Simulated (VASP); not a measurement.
# HfO2 (Fm-3m) in VASP: notebook

The runs below take HfO2 through vibrations by perturbation theory, with PBEsol.

All numbers are computed with VASP 6.6.1; they aren't measurements. Logs are shortened: lines on timing, memory, paths and dates and some standing lists are left out, and cuts for length are marked.

## (1) The cell of the first run

Symmetry: Fm-3m, No. 225, cubic system. The conventional cell has a = 5.044 Å, b = 5.044 Å, c = 5.044 Å, α = 90.00°, β = 90.00°, γ = 90.00°. Hf (site symmetry m-3m) has 8 O at 2.18 Å within 2.9 Å. Within 2.9 Å of O (site symmetry -43m) lie 4 Hf at 2.18 Å and 6 O at 2.52 Å.

## (2) Vibrations by perturbation theory, PBEsol

INCAR

```
ALGO = Normal ; EDIFF = 1E-8
ENCUT = 520 ; GGA = PS
IBRION = 8 ; ISIF = 2
ISMEAR = 0 ; LASPH = True
LCHARG = True ; LEPSILON = True
LREAL = False ; LWAVE = False
NBANDS = 18 ; NELM = 60
NSW = 1 ; PREC = Accurate
SIGMA = 0.01
```

KPOINTS

```
k-points
0
Gamma
  8 8 8
```

POSCAR

```
HfO2
1.0
    0.0000000000      2.5218796504      2.5218796504
    2.5218796504      0.0000000000      2.5218796504
    2.5218796504      2.5218796504      0.0000000000
Hf O
1 2
Direct
    0.0000000000      0.0000000000      0.0000000000
    0.2500000000      0.2500000000      0.2500000000
    0.7500000000      0.7500000000      0.7500000000
```

Potentials or basis: VASP PAW PBE potentials, release 64 (Hf_pv, O).

The run is started by

```console
$ cat potpaw_PBE.64/Hf_pv/POTCAR potpaw_PBE.64/O/POTCAR > POTCAR
$ mpirun -np 1 vasp_std > vasp.out
```

OUTCAR:

```text
EDIFF = 1E-8
   ENCUT = 520
   GGA = PS
   IBRION = 8
   ISIF = 2
   ISMEAR = 0
   LASPH = True
   LEPSILON = True
   LREAL = False
   NELM = 60
   NSW = 1
   PREC = Accurate

 ion  position               nearest neighbor table
   1  0.000  0.000  0.000-   3 2.18   3 2.18   3 2.18   2 2.18   3 2.18   2 2.18   2 2.18   2 2.18

   2  0.250  0.250  0.250-   1 2.18   1 2.18   1 2.18   1 2.18
   3  0.750  0.750  0.750-   1 2.18   1 2.18   1 2.18   1 2.18

  LATTYP: Found a face centered cubic cell.
 ALAT       =     5.0437593008

  Lattice vectors:

 A1 = (   0.0000000000,   2.5218796504,   2.5218796504)
 A2 = (   2.5218796504,   0.0000000000,   2.5218796504)
 A3 = (   2.5218796504,   2.5218796504,   0.0000000000)

Analysis of symmetry for initial positions (statically):
=====================================================================
 Subroutine PRICEL returns:
 Original cell was already a primitive cell.

 Routine SETGRP: Setting up the symmetry group for a
 face centered cubic supercell.

 Subroutine GETGRP returns: Found 48 space group operations
 (whereof 48 operations were pure point group operations)
 out of a pool of 48 trial point group operations.

The static configuration has the point symmetry O_h .

Analysis of symmetry for dynamics (positions and initial velocities):
=====================================================================
 Subroutine PRICEL returns:
 Original cell was already a primitive cell.

 Routine SETGRP: Setting up the symmetry group for a
 face centered cubic supercell.

 Subroutine GETGRP returns: Found 48 space group operations
 (whereof 48 operations were pure point group operations)
 out of a pool of 48 trial point group operations.

The dynamic configuration has the point symmetry O_h .

 Subroutine INISYM returns: Found 48 space group operations
 (whereof 48 operations are pure point group operations),
 and found     1 'primitive' translations

----------------------------------------------------------------------------------------

                                     Primitive cell

  volume of cell :      32.0777

  direct lattice vectors                    reciprocal lattice vectors
     0.000000000  2.521879650  2.521879650    -0.198264814  0.198264814  0.198264814
     2.521879650  0.000000000  2.521879650     0.198264814 -0.198264814  0.198264814
     2.521879650  2.521879650  0.000000000     0.198264814  0.198264814 -0.198264814

  length of vectors
     3.566476404  3.566476404  3.566476404     0.343404731  0.343404731  0.343404731

  position of ions in fractional coordinates (direct lattice)
     0.000000000  0.000000000  0.000000000
     0.250000000  0.250000000  0.250000000
     0.750000000  0.750000000  0.750000000

  ion indices of the primitive-cell ions
   primitive index   ion index
                 1           1
                 2           2
                 3           3

----------------------------------------------------------------------------------------

 KPOINTS: k-points

Automatic generation of k-mesh.
 Grid dimensions read from file:
 generate k-points for:    8    8    8

 Generating k-lattice:

  Cartesian coordinates                     Fractional coordinates (reciprocal lattice)
    -0.024783102  0.024783102  0.024783102     0.125000000  0.000000000  0.000000000
     0.024783102 -0.024783102  0.024783102     0.000000000  0.125000000  0.000000000
     0.024783102  0.024783102 -0.024783102     0.000000000  0.000000000  0.125000000

  Length of vectors
     0.042925591  0.042925591  0.042925591

  Shift w.r.t. Gamma in fractional coordinates (k-lattice)
     0.000000000  0.000000000  0.000000000

 Subroutine IBZKPT returns following result:
 ===========================================

 Found     29 irreducible k-points:

 Following reciprocal coordinates:
            Coordinates               Weight
[... 622 lines left out ...]

  FREE ENERGIE OF THE ION-ELECTRON SYSTEM (eV)
  ---------------------------------------------------
  free  energy   TOTEN  =       -31.6324258859 eV

  energy  without entropy=      -31.6324258859  energy(sigma->0) =      -31.63242589

 HEAD OF MICROSCOPIC STATIC DIELECTRIC TENSOR (INDEPENDENT PARTICLE, excluding Hartree and local field effects)
 ------------------------------------------------------
           5.483648     0.000000    -0.000000
           0.000000     5.483648     0.000000
           0.000000    -0.000000     5.483648
 ------------------------------------------------------

 Free energy of the ion-electron system (eV)
  ---------------------------------------------------
  ---------------------------------------------------
  free energy    TOTEN  =        -0.40583060 eV

  energy without entropy =       -0.40583060

------------------------ aborting loop because EDIFF is reached ----------------------------------------

--------------------------------------- Ionic step        2  -------------------------------------------

------------------------ aborting loop because EDIFF is reached ----------------------------------------

--------------------------------------- Ionic step        3  -------------------------------------------

------------------------ aborting loop because EDIFF is reached ----------------------------------------

 PIEZOELECTRIC TENSOR FIELD DIRECTION 3  (e Angst)
 -----------------------------------------------------------------------------
     0.00002  0.00000  0.00000           ( -0.00001  0.00000  0.00000)
     0.00000  0.00002  0.00000           (  0.00000 -0.00001  0.00000)
     0.00000 -0.00000 -0.00043           (  0.00000  0.00000  0.00000)

 PIEZOELECTRIC TENSOR FIELD DIRECTION 3  (C/m^2)
 -----------------------------------------------------------------------------
     0.00001  0.00000  0.00000
     0.00000  0.00001  0.00000
     0.00000 -0.00000 -0.00022

--------------------------------------- Ionic step        4  -------------------------------------------

------------------------ aborting loop because EDIFF is reached ----------------------------------------

[... ionic steps 5 to 6 ...]

--------------------------------------- Ionic step        7  -------------------------------------------

 Free energy of the ion-electron system (eV)
  ---------------------------------------------------
  ---------------------------------------------------
  free energy    TOTEN  =        -0.36574694 eV

  energy without entropy =       -0.36574694

------------------------ aborting loop because EDIFF is reached ----------------------------------------

 INTERNAL STRAIN TENSOR  FOR ION    2  DIRECTION 1   (eV/Angst):
 -----------------------------------------------------------------------------
    -0.00121  0.00000  0.00000
     0.00000  0.00062 -7.28833
     0.00000 -7.28833  0.00062

 MACROSCOPIC STATIC DIELECTRIC TENSOR (including local field effects in DFT)
 ------------------------------------------------------
           5.323251    -0.000000     0.000000
          -0.000000     5.323251     0.000000
          -0.000000    -0.000000     5.323251
 ------------------------------------------------------

 PIEZOELECTRIC TENSOR (including local field effects)  for field in x, y, z        (e  Angst)
          XX          YY          ZZ          XY          YZ          ZX
  --------------------------------------------------------------------------------
  x     0.00000     0.00000     0.00000     0.00000     0.00000     0.00000
  y     0.00000     0.00000     0.00000     0.00000     0.00000     0.00000
  z     0.00000     0.00000     0.00000     0.00000     0.00000     0.00000

 PIEZOELECTRIC TENSOR (including local field effects)  for field in x, y, z        (C/m^2)
          XX          YY          ZZ          XY          YZ          ZX
  --------------------------------------------------------------------------------
  x     0.00000     0.00000     0.00000     0.00000     0.00000     0.00000
  y     0.00000     0.00000     0.00000     0.00000     0.00000     0.00000
  z     0.00000     0.00000     0.00000     0.00000     0.00000     0.00000

 BORN EFFECTIVE CHARGES (including local field effects) (in |e|, cummulative output)
 ---------------------------------------------------------------------------------
 ion    1
    1     5.52349     0.00000     0.00000
    2     0.00000     5.52349     0.00000
    3     0.00000     0.00000     5.52349
 ion    2
    1    -2.76174     0.00000     0.00000
    2     0.00000    -2.76174     0.00000
    3     0.00000     0.00000    -2.76174
 ion    3
    1    -2.76174     0.00000     0.00000
    2     0.00000    -2.76174     0.00000
    3     0.00000     0.00000    -2.76174

 INTERNAL STRAIN TENSOR FOR ION    3 for displacements in x,y,z  (eV/Angst):
          X           Y           Z          XY          YZ          ZX
  --------------------------------------------------------------------------------
  x    -0.00000     0.00000     0.00000     0.00000     7.28833     0.00000
  y    -0.00000     0.00000    -0.00000     0.00000     0.00000     7.28833
  z    -0.00000    -0.00000     0.00000     7.28833     0.00000     0.00000

 SECOND DERIVATIVES (NOT SYMMETRIZED)
 ------------------------------------
               1X          1Y          1Z          2X          2Y          2Z          3X          3Y          3Z
  1X    -5.402579    0.000000    0.000000    2.701289    0.000000    0.000000    2.701289    0.000000    0.000000
  1Y     0.000000   -5.402579    0.000000    0.000000    2.701289    0.000000    0.000000    2.701289    0.000000
  1Z     0.000000    0.000000   -5.402579    0.000000    0.000000    2.701289    0.000000    0.000000    2.701289
  2X     2.688524    0.000000   -0.000000  -11.131448    0.000000    0.000000    8.442924    0.000000    0.000000
  2Y     0.000000    2.688524    0.000000    0.000000  -11.131448    0.000000    0.000000    8.442924   -0.000000
  2Z    -0.000000    0.000000    2.688524    0.000000    0.000000  -11.131448    0.000000   -0.000000    8.442924
  3X     2.688524    0.000000   -0.000000    8.442924    0.000000    0.000000  -11.131448    0.000000    0.000000
  3Y     0.000000    2.688524    0.000000    0.000000    8.442924   -0.000000    0.000000  -11.131448    0.000000
  3Z    -0.000000    0.000000    2.688524    0.000000   -0.000000    8.442924    0.000000    0.000000  -11.131448

 Eigenvectors and eigenvalues of the dynamical matrix
 ----------------------------------------------------

   1 f  =   17.291579 THz   108.646194 2PiTHz  576.784982 cm-1    71.512191 meV
             X         Y         Z           dx          dy          dz
      0.000000  0.000000  0.000000    -0.000000   -0.000000   -0.000000
      1.260940  1.260940  1.260940    -0.000000   -0.000000   -0.707107
      3.782819  3.782819  3.782819     0.000000    0.000000    0.707107
[... 43 lines left out ...]
   9 f/i=    0.005930 THz     0.037257 2PiTHz    0.197792 cm-1     0.024523 meV
             X         Y         Z           dx          dy          dz
      0.000000  0.000000  0.000000    -0.151186   -0.123312    0.899610
      1.260940  1.260940  1.260940    -0.045373   -0.037007    0.269983
      3.782819  3.782819  3.782819    -0.045373   -0.037007    0.269983

--------------------------------------------------------------------------------------------------------

 MACROSCOPIC STATIC DIELECTRIC TENSOR IONIC CONTRIBUTION
 ------------------------------------------------------
          31.906001     0.000000     0.000000
           0.000000    31.906001     0.000000
           0.000000     0.000000    31.906001
 ------------------------------------------------------

 ELASTIC MODULI CONTR FROM IONIC RELAXATION (kBar)
 Direction    XX          YY          ZZ          XY          YZ          ZX
 --------------------------------------------------------------------------------
 XX          -0.0000      0.0000     -0.0000      0.0000      0.0000      0.0000
 YY           0.0000     -0.0000      0.0000      0.0000     -0.0000     -0.0000
 ZZ          -0.0000      0.0000     -0.0000     -0.0000     -0.0000      0.0000
 XY           0.0000      0.0000     -0.0000   -271.0849      0.0000     -0.0000
 YZ           0.0000     -0.0000     -0.0000      0.0000   -271.0849      0.0000
 ZX           0.0000     -0.0000      0.0000     -0.0000      0.0000   -271.0849
 --------------------------------------------------------------------------------

 PIEZOELECTRIC TENSOR IONIC CONTR  for field in x, y, z        (C/m^2)
          XX          YY          ZZ          XY          YZ          ZX
  --------------------------------------------------------------------------------
  x    -0.00000     0.00000     0.00000     0.00000     0.00000     0.00000
  y    -0.00000     0.00000     0.00000    -0.00000     0.00000    -0.00000
  z    -0.00000     0.00000    -0.00000    -0.00000     0.00000     0.00000
```

It took 8.9 min on 1 thread of AMD EPYC 7R43 (Zen 3), shared host; peak memory 0.28 GiB.

What came out:

| Item | Value |
| --- | --- |
| Electronic dielectric tensor (diagonal) | 5.32 |
| Born charges (mean of the diagonal) | Hf +5.52; O -2.76 e |
| Highest phonon frequency at Γ, LO-TO splitting left out | 577 cm⁻¹ |

Phonon frequencies in cm⁻¹ (negative: imaginary):
```tsv
q point	frequencies
(0.000, 0.000, 0.000)	0 0 0 232 232 232 577 577 577
```

Electronic dielectric tensor:
```
5.32 0.00 0.00
0.00 5.32 0.00
0.00 0.00 5.32
```

Born effective charge tensors (e):
atom 1, Hf
```
5.52 0.00 0.00
0.00 5.52 0.00
0.00 0.00 5.52
```
atom 2, O
```
-2.76  0.00  0.00
 0.00 -2.76  0.00
 0.00  0.00 -2.76
```
atom 3, O
```
-2.76  0.00  0.00
 0.00 -2.76  0.00
 0.00  0.00 -2.76
```

Caveat: the cell stands under pressure or tension, which shifts response properties; the PAW data sets were made with another functional, which shifts forces and pressure a little; spin-orbit coupling is left out, which moves the levels of the heavy elements.

## (3) Vibrations by perturbation theory, PBEsol (10.91 Å³/atom)

This run uses another cell than the first one, of 10.91 Å³/atom.

INCAR

```
PREC = Accurate ; ENCUT = 520
EDIFF = 1E-8 ; ISMEAR = 0
SIGMA = 0.01 ; LREAL = F
LASPH = T ; NELM = 80
ALGO = Normal ; ISIF = 2
LWAVE = F ; LCHARG = F
GGA = PS ; IBRION = 8
NSW = 1 ; LEPSILON = T
```

KPOINTS

```
regular mesh
0
Gamma
  8 8 8
```

POSCAR

```
HfO2
1.0
    0.0000000000      2.5385813269      2.5385813269
    2.5385813269      0.0000000000      2.5385813269
    2.5385813269      2.5385813269      0.0000000000
Hf O
1 2
Direct
    0.0000000000      0.0000000000      0.0000000000
    0.2500000000      0.2500000000      0.2500000000
    0.7500000000      0.7500000000      0.7500000000
```

Potentials or basis: VASP PAW PBE potentials, release 64 (Hf_pv, O).

The run is started by

```console
$ cat potpaw_PBE.64/Hf_pv/POTCAR potpaw_PBE.64/O/POTCAR > POTCAR
$ mpirun -np 1 vasp_std > vasp.out
```

OUTCAR:

```text
PREC = Accurate
   ENCUT = 520
   EDIFF = 1E-8
   ISMEAR = 0
   LREAL = F
   LASPH = T
   NELM = 80
   ISIF = 2
   GGA = PS
   IBRION = 8
   NSW = 1
   LEPSILON = T

 ion  position               nearest neighbor table
   1  0.000  0.000  0.000-   3 2.20   3 2.20   3 2.20   2 2.20   3 2.20   2 2.20   2 2.20   2 2.20

   2  0.250  0.250  0.250-   1 2.20   1 2.20   1 2.20   1 2.20
   3  0.750  0.750  0.750-   1 2.20   1 2.20   1 2.20   1 2.20

  LATTYP: Found a face centered cubic cell.
 ALAT       =     5.0771626538

  Lattice vectors:

 A1 = (   0.0000000000,   2.5385813269,   2.5385813269)
 A2 = (   2.5385813269,   0.0000000000,   2.5385813269)
 A3 = (   2.5385813269,   2.5385813269,   0.0000000000)

[... 749 lines left out ...]
  1Z     0.000000    0.000000   -4.436176    0.000000    0.000000    2.218088    0.000000    0.000000    2.218088
  2X     2.206836    0.000000    0.000000  -10.307595    0.000000    0.000000    8.100759    0.000000    0.000000
  2Y     0.000000    2.206836    0.000000    0.000000  -10.307595    0.000000    0.000000    8.100759    0.000000
  2Z     0.000000    0.000000    2.206836    0.000000    0.000000  -10.307595    0.000000    0.000000    8.100759
  3X     2.206836    0.000000    0.000000    8.100759    0.000000    0.000000  -10.307595    0.000000    0.000000
  3Y     0.000000    2.206836    0.000000    0.000000    8.100759    0.000000    0.000000  -10.307595    0.000000
  3Z     0.000000    0.000000    2.206836    0.000000    0.000000    8.100759    0.000000    0.000000  -10.307595

 Eigenvectors and eigenvalues of the dynamical matrix
 ----------------------------------------------------

   1 f  =   16.768654 THz   105.360563 2PiTHz  559.342105 cm-1    69.349551 meV
             X         Y         Z           dx          dy          dz
      0.000000  0.000000  0.000000    -0.000000    0.000000   -0.000000
      1.269291  1.269291  1.269291     0.707092    0.004502    0.000000
      3.807872  3.807872  3.807872    -0.707092   -0.004502   -0.000000
[... 43 lines left out ...]
   9 f/i=    0.005769 THz     0.036247 2PiTHz    0.192432 cm-1     0.023859 meV
             X         Y         Z           dx          dy          dz
      0.000000  0.000000  0.000000     0.920400   -0.000969    0.013376
      1.269291  1.269291  1.269291     0.276271   -0.000291    0.004015
      3.807872  3.807872  3.807872     0.276271   -0.000291    0.004015

--------------------------------------------------------------------------------------------------------

 MACROSCOPIC STATIC DIELECTRIC TENSOR IONIC CONTRIBUTION
 ------------------------------------------------------
          38.017830    -0.000000     0.000000
          -0.000000    38.017830     0.000000
           0.000000     0.000000    38.017830
 ------------------------------------------------------

 ELASTIC MODULI CONTR FROM IONIC RELAXATION (kBar)
 Direction    XX          YY          ZZ          XY          YZ          ZX
 --------------------------------------------------------------------------------
 XX          -0.0000     -0.0000     -0.0000     -0.0000     -0.0000     -0.0000
 YY          -0.0000     -0.0000     -0.0000     -0.0000     -0.0000     -0.0000
 ZZ          -0.0000     -0.0000     -0.0000     -0.0000     -0.0000     -0.0000
 XY          -0.0000     -0.0000     -0.0000   -204.6199     -0.0000     -0.0000
 YZ          -0.0000     -0.0000     -0.0000      0.0000   -204.6199      0.0000
 ZX          -0.0000     -0.0000     -0.0000     -0.0000      0.0000   -204.6199
 --------------------------------------------------------------------------------

 PIEZOELECTRIC TENSOR IONIC CONTR  for field in x, y, z        (C/m^2)
          XX          YY          ZZ          XY          YZ          ZX
  --------------------------------------------------------------------------------
  x    -0.00000    -0.00000    -0.00000    -0.00000    -0.00000     0.00000
  y     0.00000     0.00000     0.00000    -0.00000     0.00000    -0.00000
  z    -0.00000    -0.00000    -0.00000     0.00000    -0.00000     0.00000
```

It took 7.5 min on 1 thread of AMD EPYC 7R43 (Zen 3), shared host; peak memory 0.25 GiB.

Results:

| Quantity | Value |
| --- | --- |
| Electronic dielectric tensor (diagonal) | 5.34 |
| Born charges (mean of the diagonal) | Hf +5.52; O -2.76 e |
| Highest phonon frequency at Γ, LO-TO splitting left out | 559 cm⁻¹ |

Phonon frequencies in cm⁻¹ (negative: imaginary):
| q point | frequencies |
| --- | --- |
| (0.000, 0.000, 0.000) | 0 0 0 210 210 210 559 559 559 |

Electronic dielectric tensor:
```
5.34 0.00 0.00
0.00 5.34 0.00
0.00 0.00 5.34
```

Born effective charge tensors (e):
atom 1, Hf
```
5.52 0.00 0.00
0.00 5.52 0.00
0.00 0.00 5.52
```
atom 2, O
```
-2.76  0.00  0.00
 0.00 -2.76  0.00
 0.00  0.00 -2.76
```
atom 3, O
```
-2.76  0.00  0.00
 0.00 -2.76  0.00
 0.00  0.00 -2.76
```

Caveat: the cell stands under pressure or tension, which shifts response properties; the PAW data sets were made with another functional, which shifts forces and pressure a little; spin-orbit coupling is left out, which moves the levels of the heavy elements.
